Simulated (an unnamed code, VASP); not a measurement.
# Two plane-wave programs on PtSe2

```
Pt Se
1.0
     3.75936    0.00000    0.00000
    -1.87968    3.25570    0.00000
     0.00000    0.00000    4.86856
Pt Se
1 2
Direct
  0.00000 0.00000 0.00000
  0.66667 0.33333 0.73937
  0.33333 0.66667 0.26063
```

Alike in both runs: functional PBEsol; k mesh 12 × 12 × 10; occupations gaussian, width 0.1 eV; no spin polarisation.

The unnamed code relaxed the structure, and its values are those at the end. VASP's run is a single point on that final structure, the one shown.

|  | VASP | unnamed code |
| --- | --- | --- |
| version | VASP 6.6.1 | unnamed code |
| potentials or method | VASP PAW PBE potentials, release 64 (Pt, Se) | scalar-relativistic, plane waves, PAW |
| plane-wave cutoff (eV) | 520 | 420 |
| valence electrons in the cell | 22 | 50 |

The unnamed code gave:

| Quantity | Value |
| --- | --- |
| gap on the k mesh at the Fermi level (eV) | none |
| pressure (GPa) | 0.0 |
| rms of the force components (eV/Å) | 0.000 |

Which values does VASP return?

gap on the k mesh at the Fermi level (eV): none; pressure (GPa): 0.1; rms of the force components (eV/Å): 0.007.

VASP's potentials were made for PBE, not for PBEsol. A gap of «none» marks a metal or a gap that the smearing closes. With one functional, cell and mesh, what is left measures potentials, basis and numerics. VASP's potentials hold 22 valence electrons a cell and the unnamed code's 50, so a difference there can come from the potentials and not from the codes.

Spin-orbit coupling is off throughout.

Run times:

|  | unnamed code | VASP |
| --- | --- | --- |
| wall time | 53 s | not given |
| run on | 1 thread | 1 core |
| processor | Arm Neoverse N1 | Intel Xeon 8259CL |
| launch command | `dft run input.yaml --threads 1 --pin off --max-ram 2560MiB --backend cpu --events-out ev --progress --plain --runs-dir out` | `mpirun -np 1 vasp_std > vasp.out` |

Each time is that of a single run on a shared host, so it is rough. The unnamed code's time covers its whole relaxation, of 2 steps. The unnamed code was a development build. These times show the scale of the cost.
